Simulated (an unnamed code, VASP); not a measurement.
**GaN in VASP and in the unnamed code**

Contents of INCAR:

```
SYSTEM = GaN
PREC     = Accurate       ! precision mode
ENCUT    = 600            ! plane-wave cutoff, eV
EDIFF    = 1E-6           ! SCF threshold, eV
ISMEAR   = 0              ! smearing method
SIGMA    = 0.01           ! smearing width, eV
LREAL    = Auto         
LASPH    = .True.         ! aspherical terms in the spheres
NELM     = 120            ! most SCF steps
ALGO     = Normal         ! electronic algorithm
ISIF     = 2              ! what is computed and relaxed
LWAVE    = .False.        ! write WAVECAR
LCHARG   = .False.        ! write CHGCAR
GGA      = PE             ! functional
NBANDS   = 166            ! bands
GGA_COMPAT= .False.
```

The input KPOINTS:

```
Automatic mesh
0
Gamma
  1 1 1
  0 0 0
```

The input POSCAR:

```
GaN
1.0
    6.4372426918      0.0000000000      0.0000000000
   -3.2186213459      5.5748157015      0.0000000000
    0.0000000000      0.0000000000     10.4870679887
Ga N
16 16
Direct
    0.3333333334      0.1666666666      0.2495684330
    0.1666666666      0.3333333334      0.4995684330
    0.3333333334      0.1666666666      0.7495684330
    0.1666666666      0.3333333334      0.9995684330
    0.3333333334      0.6666666666      0.2495684330
    0.1666666666      0.8333333333      0.4995684330
    0.3333333334      0.6666666666      0.7495684330
    0.1666666666      0.8333333333      0.9995684330
    0.8333333333      0.1666666666      0.2495684330
    0.6666666666      0.3333333334      0.4995684330
    0.8333333333      0.1666666666      0.7495684330
    0.6666666666      0.3333333334      0.9995684330
    0.8333333333      0.6666666666      0.2495684330
    0.6666666666      0.8333333333      0.4995684330
    0.8333333333      0.6666666666      0.7495684330
    0.6666666666      0.8333333333      0.9995684330
    0.3333333334      0.1666666666      0.4379315670
    0.1666666666      0.3333333334      0.1879315670
    0.3333333334      0.1666666666      0.9379315670
    0.1666666666      0.3333333334      0.6879315670
    0.3333333334      0.6666666666      0.4379315670
    0.1666666666      0.8333333333      0.1879315670
    0.3333333334      0.6666666666      0.9379315670
    0.1666666666      0.8333333333      0.6879315670
    0.8333333333      0.1666666666      0.4379315670
    0.6666666666      0.3333333334      0.1879315670
    0.8333333333      0.1666666666      0.9379315670
    0.6666666666      0.3333333334      0.6879315670
    0.8333333333      0.6666666666      0.4379315670
    0.6666666666      0.8333333333      0.1879315670
    0.8333333333      0.6666666666      0.9379315670
    0.6666666666      0.8333333333      0.6879315670
```

Input for the unnamed code:

```yaml
crystal:
  lattice:
    - [6.4372426918, 0.0, 0.0]
    - [-3.2186213459, 5.5748157015, 0.0]
    - [0.0, 0.0, 10.4870679887]
  atoms:
    - { symbol: Ga, position: [0.3333333334, 0.1666666666, 0.249568433] }
    - { symbol: Ga, position: [0.1666666666, 0.3333333334, 0.499568433] }
    - { symbol: "N", position: [0.3333333334, 0.1666666666, 0.437931567] }
    - { symbol: "N", position: [0.1666666666, 0.3333333334, 0.187931567] }
    - { symbol: Ga, position: [0.3333333334, 0.1666666666, 0.749568433] }
    - { symbol: Ga, position: [0.1666666666, 0.3333333334, 0.999568433] }
    - { symbol: "N", position: [0.3333333334, 0.1666666666, 0.937931567] }
    - { symbol: "N", position: [0.1666666666, 0.3333333334, 0.687931567] }
    - { symbol: Ga, position: [0.3333333334, 0.6666666666, 0.249568433] }
    - { symbol: Ga, position: [0.1666666666, 0.8333333333, 0.499568433] }
    - { symbol: "N", position: [0.3333333334, 0.6666666666, 0.437931567] }
    - { symbol: "N", position: [0.1666666666, 0.8333333333, 0.187931567] }
    - { symbol: Ga, position: [0.3333333334, 0.6666666666, 0.749568433] }
    - { symbol: Ga, position: [0.1666666666, 0.8333333333, 0.999568433] }
    - { symbol: "N", position: [0.3333333334, 0.6666666666, 0.937931567] }
    - { symbol: "N", position: [0.1666666666, 0.8333333333, 0.687931567] }
    - { symbol: Ga, position: [0.8333333333, 0.1666666666, 0.249568433] }
    - { symbol: Ga, position: [0.6666666666, 0.3333333334, 0.499568433] }
    - { symbol: "N", position: [0.8333333333, 0.1666666666, 0.437931567] }
    - { symbol: "N", position: [0.6666666666, 0.3333333334, 0.187931567] }
    - { symbol: Ga, position: [0.8333333333, 0.1666666666, 0.749568433] }
    - { symbol: Ga, position: [0.6666666666, 0.3333333334, 0.999568433] }
    - { symbol: "N", position: [0.8333333333, 0.1666666666, 0.937931567] }
    - { symbol: "N", position: [0.6666666666, 0.3333333334, 0.687931567] }
    - { symbol: Ga, position: [0.8333333333, 0.6666666666, 0.249568433] }
    - { symbol: Ga, position: [0.6666666666, 0.8333333333, 0.499568433] }
    - { symbol: "N", position: [0.8333333333, 0.6666666666, 0.437931567] }
    - { symbol: "N", position: [0.6666666666, 0.8333333333, 0.187931567] }
    - { symbol: Ga, position: [0.8333333333, 0.6666666666, 0.749568433] }
    - { symbol: Ga, position: [0.6666666666, 0.8333333333, 0.999568433] }
    - { symbol: "N", position: [0.8333333333, 0.6666666666, 0.937931567] }
    - { symbol: "N", position: [0.6666666666, 0.8333333333, 0.687931567] }
basis:
  ecutwfc: 420
  xc_grid: 2
hamiltonian:
  xc: pbe
  pseudopotentials: { kind: paw, paw: { folder: soft_1 } }
kpoints:
  mp_grid: { grid: [1, 1, 1] }
scf:
  occupations: { method: fixed }
  max_iter: 120
output:
  forces: true
```

Alike in both runs: task single point; functional PBE; k mesh 1 × 1 × 1; no spin polarisation.

|  | VASP | unnamed code |
| --- | --- | --- |
| version | VASP 6.6.1 | unnamed code |
| potentials or method | VASP PAW PBE potentials, release 64 (Ga_d, N) | plane-wave PAW DFT |
| plane-wave cutoff (eV) | 600 | 420 |
| occupations | gaussian, width 0.01 eV | fixed |
| valence electrons in the cell | 288 | 288 |

|  | VASP | unnamed code | unnamed code less VASP |
| --- | --- | --- | --- |
| rms of the force components (eV/Å) | 0.102 | 0.104 | +0.0011 |

The k mesh is coarse, so the values compare programs but aren't converged.

Run times:

- unnamed code: 1 s of wall time on 8 threads of an Arm Neoverse V2, started by `dft run input.yaml --threads 8 --pin off --max-ram 19783MiB --backend cpu --events-out ev --progress --plain --runs-dir out`.

Each time is that of a single run on a shared host, so it is rough. A run may also have computed things that aren't shown. The unnamed code was a development build.
